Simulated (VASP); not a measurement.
# GeSe (Pnma) in VASP: equation of state with revPBE

Aim: the equation of state of GeSe with revPBE.

All numbers are computed with VASP 6.6.1; they aren't measurements. Logs are shortened: lines on timing, memory, paths and dates and some standing lists are left out, and cuts for length are marked.

## 1. The cell of the first run

Symmetry: Pnma, No. 62, orthorhombic system. Conventional cell: a = 10.790 Å, b = 3.820 Å, c = 4.380 Å, α = 90.00°, β = 90.00°, γ = 90.00°. Se (site symmetry m) has 6 Ge at 2.54 to 3.38 Å within 3.4 Å. Within 3.4 Å of Ge (site symmetry m) lie 6 Se at 2.54 to 3.38 Å and 2 Ge at 3.37 Å.

## 2. Equation of state, revPBE

File POSCAR.step1:

```
GeSe
1.0
   10.4560722490      0.0000000000      0.0000000000
    0.0000000000      3.7017790539      0.0000000000
    0.0000000000      0.0000000000      4.2444482345
Se Ge
4 4
Direct
    0.1480000000      0.2500000000      0.5030000000
    0.6480000000      0.2500000000      0.9970000000
    0.3520000000      0.7500000000      0.0030000000
    0.8520000000      0.7500000000      0.4970000000
    0.8790000000      0.2500000000      0.1060000000
    0.3790000000      0.2500000000      0.3940000000
    0.6210000000      0.7500000000      0.6060000000
    0.1210000000      0.7500000000      0.8940000000
```

File POSCAR.step2:

```
GeSe
1.0
   10.5697341130      0.0000000000      0.0000000000
    0.0000000000      3.7420189353      0.0000000000
    0.0000000000      0.0000000000      4.2905871562
Se Ge
4 4
Direct
    0.1480000000      0.2500000000      0.5030000000
    0.6480000000      0.2500000000      0.9970000000
    0.3520000000      0.7500000000      0.0030000000
    0.8520000000      0.7500000000      0.4970000000
    0.8790000000      0.2500000000      0.1060000000
    0.3790000000      0.2500000000      0.3940000000
    0.6210000000      0.7500000000      0.6060000000
    0.1210000000      0.7500000000      0.8940000000
```

File POSCAR.step3:

```
GeSe
1.0
   10.6810026489      0.0000000000      0.0000000000
    0.0000000000      3.7814115031      0.0000000000
    0.0000000000      0.0000000000      4.3357545507
Se Ge
4 4
Direct
    0.1480000000      0.2500000000      0.5030000000
    0.6480000000      0.2500000000      0.9970000000
    0.3520000000      0.7500000000      0.0030000000
    0.8520000000      0.7500000000      0.4970000000
    0.8790000000      0.2500000000      0.1060000000
    0.3790000000      0.2500000000      0.3940000000
    0.6210000000      0.7500000000      0.6060000000
    0.1210000000      0.7500000000      0.8940000000
```

File POSCAR.step4:

```
GeSe
1.0
   10.7900000000      0.0000000000      0.0000000000
    0.0000000000      3.8200000000      0.0000000000
    0.0000000000      0.0000000000      4.3800000000
Se Ge
4 4
Direct
    0.1480000000      0.2500000000      0.5030000000
    0.6480000000      0.2500000000      0.9970000000
    0.3520000000      0.7500000000      0.0030000000
    0.8520000000      0.7500000000      0.4970000000
    0.8790000000      0.2500000000      0.1060000000
    0.3790000000      0.2500000000      0.3940000000
    0.6210000000      0.7500000000      0.6060000000
    0.1210000000      0.7500000000      0.8940000000
```

File POSCAR.step5:

```
GeSe
1.0
   10.8968386314      0.0000000000      0.0000000000
    0.0000000000      3.8578242421      0.0000000000
    0.0000000000      0.0000000000      4.4233691571
Se Ge
4 4
Direct
    0.1480000000      0.2500000000      0.5030000000
    0.6480000000      0.2500000000      0.9970000000
    0.3520000000      0.7500000000      0.0030000000
    0.8520000000      0.7500000000      0.4970000000
    0.8790000000      0.2500000000      0.1060000000
    0.3790000000      0.2500000000      0.3940000000
    0.6210000000      0.7500000000      0.6060000000
    0.1210000000      0.7500000000      0.8940000000
```

File POSCAR.step6:

```
GeSe
1.0
   11.0016223539      0.0000000000      0.0000000000
    0.0000000000      3.8949209817      0.0000000000
    0.0000000000      0.0000000000      4.4659041622
Se Ge
4 4
Direct
    0.1480000000      0.2500000000      0.5030000000
    0.6480000000      0.2500000000      0.9970000000
    0.3520000000      0.7500000000      0.0030000000
    0.8520000000      0.7500000000      0.4970000000
    0.8790000000      0.2500000000      0.1060000000
    0.3790000000      0.2500000000      0.3940000000
    0.6210000000      0.7500000000      0.6060000000
    0.1210000000      0.7500000000      0.8940000000
```

File POSCAR.step7:

```
GeSe
1.0
   11.1044472143      0.0000000000      0.0000000000
    0.0000000000      3.9313242223      0.0000000000
    0.0000000000      0.0000000000      4.5076440036
Se Ge
4 4
Direct
    0.1480000000      0.2500000000      0.5030000000
    0.6480000000      0.2500000000      0.9970000000
    0.3520000000      0.7500000000      0.0030000000
    0.8520000000      0.7500000000      0.4970000000
    0.8790000000      0.2500000000      0.1060000000
    0.3790000000      0.2500000000      0.3940000000
    0.6210000000      0.7500000000      0.6060000000
    0.1210000000      0.7500000000      0.8940000000
```

File INCAR:

```
SYSTEM = GeSe
ALGO = Normal
EDIFF = 1E-7
EFERMI = MIDGAP
ENCUT = 650
GGA = RE
GGA_COMPAT = .FALSE.
ISIF = 2
ISMEAR = 0
KPAR = 8
LASPH = .TRUE.
LCHARG = .FALSE.
LREAL = .FALSE.
LWAVE = .FALSE.
NELM = 120
NSW = 0
PREC = Accurate
SIGMA = 0.03
```

File KPOINTS:

```
Automatic mesh
0
Gamma
  4 9 8
  0 0 0
```

Potentials or basis: VASP PAW PBE potentials, release 64 (Se, Ge_d).

The run is started by

```sh
cat potpaw_PBE.64/Se/POTCAR potpaw_PBE.64/Ge_d/POTCAR > POTCAR
cp POSCAR.step1 POSCAR
mpirun -np 8 vasp_std > vasp.out
cp POSCAR.step2 POSCAR
mpirun -np 8 vasp_std > vasp.out
cp POSCAR.step3 POSCAR
mpirun -np 8 vasp_std > vasp.out
cp POSCAR.step4 POSCAR
mpirun -np 8 vasp_std > vasp.out
cp POSCAR.step5 POSCAR
mpirun -np 8 vasp_std > vasp.out
cp POSCAR.step6 POSCAR
mpirun -np 8 vasp_std > vasp.out
cp POSCAR.step7 POSCAR
mpirun -np 8 vasp_std > vasp.out
```

OUTCAR:

```text
SYSTEM = GeSe
   EDIFF = 1E-7
   EFERMI = MIDGAP
   ENCUT = 650
   GGA = RE
   ISIF = 2
   ISMEAR = 0
   LASPH = .TRUE.
   LREAL = .FALSE.
   NELM = 120
   NSW = 0
   PREC = Accurate

 ion  position               nearest neighbor table
   1  0.148  0.250  0.503-   6 2.61   8 2.66   8 2.66
   2  0.648  0.250  0.997-   5 2.61   7 2.66   7 2.66
   3  0.352  0.750  0.003-   8 2.61   6 2.66   6 2.66
   4  0.852  0.750  0.497-   7 2.61   5 2.66   5 2.66
   5  0.879  0.250  0.106-   2 2.61   4 2.66   4 2.66
   6  0.379  0.250  0.394-   1 2.61   3 2.66   3 2.66
   7  0.621  0.750  0.606-   4 2.61   2 2.66   2 2.66
   8  0.121  0.750  0.894-   3 2.61   1 2.66   1 2.66

  LATTYP: Found a simple orthorhombic cell.
 ALAT       =     3.9313242223
 B/A-ratio  =     1.1465968586
 C/A-ratio  =     2.8246073298

  Lattice vectors:

 A1 = (   0.0000000000,   3.9313242223,   0.0000000000)
 A2 = (   0.0000000000,   0.0000000000,   4.5076440036)
 A3 = (  11.1044472143,   0.0000000000,   0.0000000000)

Analysis of symmetry for initial positions (statically):
=====================================================================
 Subroutine PRICEL returns:
 Original cell was already a primitive cell.

 Routine SETGRP: Setting up the symmetry group for a
 simple orthorhombic supercell.

 Subroutine GETGRP returns: Found  8 space group operations
 (whereof  2 operations were pure point group operations)
 out of a pool of  8 trial point group operations.

The static configuration has the point symmetry S_2 .
 The point group associated with its full space group is D_2h.

Analysis of symmetry for dynamics (positions and initial velocities):
=====================================================================
 Subroutine PRICEL returns:
 Original cell was already a primitive cell.

 Routine SETGRP: Setting up the symmetry group for a
 simple orthorhombic supercell.

 Subroutine GETGRP returns: Found  8 space group operations
 (whereof  2 operations were pure point group operations)
 out of a pool of  8 trial point group operations.

The dynamic configuration has the point symmetry S_2 .
 The point group associated with its full space group is D_2h.

 Subroutine INISYM returns: Found  8 space group operations
 (whereof  2 operations are pure point group operations),
 and found     1 'primitive' translations

----------------------------------------------------------------------------------------

                                     Primitive cell

  volume of cell :     196.7820

  direct lattice vectors                    reciprocal lattice vectors
    11.104447214  0.000000000  0.000000000     0.090054010  0.000000000  0.000000000
     0.000000000  3.931324222  0.000000000     0.000000000  0.254367217  0.000000000
     0.000000000  0.000000000  4.507644004     0.000000000  0.000000000  0.221845381

  length of vectors
    11.104447214  3.931324222  4.507644004     0.090054010  0.254367217  0.221845381

  position of ions in fractional coordinates (direct lattice)
     0.148000000  0.250000000  0.503000000
     0.648000000  0.250000000  0.997000000
     0.352000000  0.750000000  0.003000000
     0.852000000  0.750000000  0.497000000
     0.879000000  0.250000000  0.106000000
     0.379000000  0.250000000  0.394000000
     0.621000000  0.750000000  0.606000000
     0.121000000  0.750000000  0.894000000

  ion indices of the primitive-cell ions
   primitive index   ion index
                 1           1
                 2           2
                 3           3
                 4           4
                 5           5
                 6           6
                 7           7
                 8           8

----------------------------------------------------------------------------------------

 KPOINTS: Automatic mesh

Automatic generation of k-mesh.
 Grid dimensions read from file:
 generate k-points for:    4    9    8

 Generating k-lattice:

  Cartesian coordinates                     Fractional coordinates (reciprocal lattice)
     0.022513502  0.000000000  0.000000000     0.250000000  0.000000000  0.000000000
     0.000000000  0.028263024  0.000000000     0.000000000  0.111111111  0.000000000
     0.000000000  0.000000000  0.027730673     0.000000000  0.000000000  0.125000000

  Length of vectors
     0.022513502  0.028263024  0.027730673

  Shift w.r.t. Gamma in fractional coordinates (k-lattice)
     0.000000000  0.000000000  0.000000000

 Subroutine IBZKPT returns following result:
 ===========================================

 Found     75 irreducible k-points:

 Following reciprocal coordinates:
            Coordinates               Weight
  0.000000  0.000000  0.000000      1.000000
  0.250000  0.000000  0.000000      2.000000
  0.500000  0.000000  0.000000      1.000000
  0.000000  0.111111  0.000000      2.000000
  0.250000  0.111111  0.000000      4.000000
  0.500000  0.111111  0.000000      2.000000
[... 16 lines left out ...]
  0.250000  0.222222  0.125000      8.000000
  0.500000  0.222222  0.125000      4.000000
 [... further k-points ...]
   k-points           NKPTS =     75   k-points in BZ     NKDIM =     75   number of bands    NBANDS=     48
   number of dos      NEDOS =    301   number of ions     NIONS =      8
   total plane-waves  NPLWV = 138240
   dimension x,y,z NGX =    96 NGY =   36 NGZ =   40
   dimension x,y,z NGXF=   192 NGYF=   72 NGZF=   80
   ions per type =               4   4
   NGX,Y,Z   is equivalent  to a cutoff of  14.37, 15.22, 14.75 a.u.
   NGXF,Y,Z  is equivalent  to a cutoff of  28.74, 30.45, 29.50 a.u.
 SYSTEM =  GeSe
   PREC   = accura    normal or accurate (medium, high low for compatibility)
   ISTART =      0    job   : 0-new  1-cont  2-samecut
   ICHARG =      2    charge: 1-file 2-atom 10-const
   ISPIN  =      1    spin polarized calculation?
   LNONCOLLINEAR =      F non collinear calculations
   LSORBIT =      F    spin-orbit coupling
   LASPH  =      T    aspherical Exc in radial PAW
   ENCUT  =  650.0 eV  47.77 Ry    6.91 a.u.  23.08  8.17  9.37*2*pi/ulx,y,z
   NELM   =    120;   NELMIN=  2; NELMDL=  0     # of ELM steps
   EDIFF  = 0.1E-06   stopping-criterion for ELM
   LREAL  =      F    real-space projection
   EDIFFG = 0.1E-05   stopping-criterion for IOM
   NSW    =      0    number of steps for IOM
   IBRION =     -1    ionic relax: 0-MD 1-quasi-New 2-CG
   NFREE  =      0    steps in history (QN), initial steepest desc. (CG)
   ISIF   =      2    stress and relaxation
   ISYM   =      2    0-nonsym 1-usesym 2-fastsym
   POTIM  = 0.5000    time-step for ionic-motion
   TEBEG  =    0.0;   TEEND  =   0.0 temperature during run

   SCALEE = 1.0000    scale energy and forces
   PSTRESS=    0.0 pullay stress
   NELECT =      80.0000    total number of electrons
   NUPDOWN=      -1.0000    fix difference up-down
   EMIN   =  10.00;   EMAX   =-10.00  energy-range for DOS
   EFERMI =   0.00;   METHOD = MIDGAP
   ISMEAR =     0;   SIGMA  =   0.03  broadening in eV -4-tet -1-fermi 0-gaus
   EFERMI_NEDOS =   21; number of points for ismear=-14 and -15
   IALGO  =     38    algorithm
   IMIX   =      4    mixing-type and parameters
     AMIX     =   0.40;   BMIX     =  1.00
     AMIX_MAG =   1.60;   BMIX_MAG =  1.00
  volume/ion in A,a.u.               =      24.60       165.99
  Fermi-wavevector in a.u.,A,eV,Ry     =   1.212764  2.291792 20.011407  1.470797
  Thomas-Fermi vector in A             =   2.348238
   LORBIT       =      0    0 simple, 1 ext, 2 COOP (PROOUT), +10 PAW based schemes
   GGA     = RE    functional components
   LHFCALC =     F    Hartree Fock is set to
   AEXX    =    0.0000 exact exchange contribution
   IVDW    =     0    specifies the selected vdW correction
   LEPSILON=     F    determine dielectric tensor
   LRPA    =     F    only Hartree local field effects (RPA)

   CSHIFT  =0.1000    complex shift for real part using Kramers Kronig

   OMEGAMAX=  -1.0    maximum frequency
 non-spin polarized calculation
 Gauss-broadening in eV      SIGMA  =   0.03
  energy-cutoff  :      650.00
  volume of cell :      196.78
 maximum number of plane-waves:      7450
 NGX is ok and might be reduce to    96
   NGX = 47   NGY = 17   NGZ = 19

 number of electron      80.0000018 magnetization

 Free energy of the ion-electron system (eV)
  ---------------------------------------------------
  ext. energy  EPLUGINS =         0.00000000
  ---------------------------------------------------
  free energy    TOTEN  =       -31.44906505 eV

  energy without entropy =      -31.44906505  energy(sigma->0) =      -31.44906505

 E-fermi :   4.0820     XC(G=0):  -9.5176

 val. band max:        3.6524880604   @ k =   0.0000   0.0000   0.3750
 cond. band min:       4.5114434121   @ k =   0.0000   0.0000   0.0000
 fundamental gap:      0.8589553516
 Fermi energy:         4.0819657362

 k-point     1 :       0.0000    0.0000    0.0000
  band No.  band energies     occupation
      1     -20.8636      2.00000
      2     -20.8629      2.00000
      3     -20.8625      2.00000
      4     -20.8614      2.00000
      5     -20.8612      2.00000
      6     -20.8612      2.00000
[... 1213 lines left out ...]
     47       7.1327      0.00000
     48       7.1327      0.00000

 [... further k-points ...]
[... 5 lines left out ...]
  --------------------------------------------------------------------------------------
  -------------------------------------------------------------------------------------
  Total       -0.0025011     -0.6861160     -0.7393495      0.0000000      0.0000000      0.0000000
  in kB       -0.0203637     -5.5862802     -6.0197013      0.0000000      0.0000000      0.0000000
  external PRESSURE =      -3.8754484 kB  Pullay stress =       0.0000000 kB

 VOLUME and BASIS-vectors are now :
 -----------------------------------------------------------------------------
  energy-cutoff  :      650.00
  volume of cell :      196.78
      direct lattice vectors                 reciprocal lattice vectors
    11.104447214  0.000000000  0.000000000     0.090054010  0.000000000  0.000000000
     0.000000000  3.931324222  0.000000000     0.000000000  0.254367217  0.000000000
     0.000000000  0.000000000  4.507644004     0.000000000  0.000000000  0.221845381

 POSITION                                       TOTAL-FORCE (eV/Angst)
 -----------------------------------------------------------------------------------
      1.64346      0.98283      2.26734         0.045316     -0.000000      0.235997
      7.19568      0.98283      4.49412         0.045316      0.000000     -0.235997
      3.90877      2.94849      0.01352        -0.045316      0.000000      0.235997
      9.46099      2.94849      2.24030        -0.045316      0.000000     -0.235997
      9.76081      0.98283      0.47781        -0.227344     -0.000000      0.261170
      4.20859      0.98283      1.77601        -0.227344      0.000000     -0.261170
      6.89586      2.94849      2.73163         0.227344      0.000000      0.261170
      1.34364      2.94849      4.02983         0.227344      0.000000     -0.261170
 -----------------------------------------------------------------------------------
    total drift:                               -0.000000     -0.000000      0.000000

  FREE ENERGIE OF THE ION-ELECTRON SYSTEM (eV)
  ---------------------------------------------------
  free  energy   TOTEN  =       -31.4490650455 eV

  energy  without entropy=      -31.4490650455  energy(sigma->0) =      -31.44906505
```

Wall time 11 min (8 MPI ranks of Intel Xeon Platinum 8488C (Sapphire Rapids), shared host); peak memory 0.91 GiB.

Results:

```yaml
Equilibrium_volume: 24.41 Å³/atom
Bulk_modulus_at_fixed_shape_and_positions: 49 GPa
Pressure_derivative_of_the_bulk_modulus: 4.2
```

Energy against volume, from the lowest point:
```
volume (Å³/atom)  energy (meV/atom)
          20.536             128.18
          21.213              82.44
          21.890              48.43
          22.567              24.48
          23.244               9.18
          23.921               1.36
          24.598               0.00
```

Caveat: the cell was scaled at fixed shape and fractional positions, which overstates the stiffness of a crystal with free parameters, most of all of layers and chains; the PAW data sets were made with another functional, which shifts forces and pressure a little.
